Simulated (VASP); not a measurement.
# Mn: relaxation of cell and atoms with PBEsol

Crystal: Mn.

```xyz
2
Lattice="2.4504 0.0000 0.0000 -1.2252 2.1221 0.0000 0.0000 0.0000 3.9690" Properties=species:S:1:pos:R:3 pbc="T T T"
Mn    1.2252    0.7074    2.9767
Mn    0.0000    1.4147    0.9922
```

This isn't the form of Mn at room conditions, which is a 58-atom cubic cell.

```json
{
  "Program": "VASP 6.6.1",
  "Task": "relaxation of cell and atoms",
  "Functional": "PBEsol",
  "Potentials or basis": "VASP PAW PBE potentials, release 64 (Mn_pv)",
  "Cutoff": "500 eV",
  "k mesh": "27 × 27 × 14",
  "Occupations": "gaussian, width 0.1 eV",
  "Spin": "no spin polarisation",
  "Dipole correction": "no",
  "Further INCAR settings": "ALGO = Normal; EDIFF = 1e-07; IBRION = 2; EDIFFG = -0.01; NSW = 100; ISIF = 3"
}
```

```json
{
 "Relaxed volume": "10.31 Å³/atom",
 "Relaxed cell": "a = 2.451 Å, b = 2.451 Å, c = 3.963 Å, α = 90.00°, β = 90.00°, γ = 120.00°",
 "Space group after relaxing (to 0.1 Å)": "P6_3/mmc (No. 194)",
 "Energy gained by relaxing": "0.0 meV/atom",
 "Ionic steps": "5",
 "Pressure after relaxing": "0.0 GPa",
 "Band gap on the k mesh": "zero (bands 13 and 14 overlap by 2.37 eV)"
}
```

Final structure:
```yaml
crystal:
  lattice:
    - [2.45126, 0.00000, 0.00000]
    - [-1.22563, 2.12285, 0.00000]
    - [0.00000, 0.00000, 3.96348]
  atoms:
    - { symbol: Mn, position: [0.66667, 0.33333, 0.75000] }
    - { symbol: Mn, position: [0.33333, 0.66667, 0.25000] }
```

Levels at points of the mesh, in eV from the Fermi level:
```tsv
k point	band 10	band 11	band 12	band 13	band 14	band 15	band 16	band 17
(0.00, 0.00, 0.00)	-1.00	-1.00	-0.50	-0.50	0.05	0.05	0.81	1.72
(0.00, 0.00, 0.50)	-1.61	-1.09	-1.09	-1.09	-1.09	1.27	1.27	1.27
```

Wall time 11 min on 1 thread of Oxide Virtual Turin-like Processor (shared host), peak memory 0.23 GiB.

Caveat: the PAW data sets were made with another functional, which shifts forces and pressure a little; the run has no spin polarisation. Spin polarisation is off, so any magnetic state and its effect on volume and gap are missing.
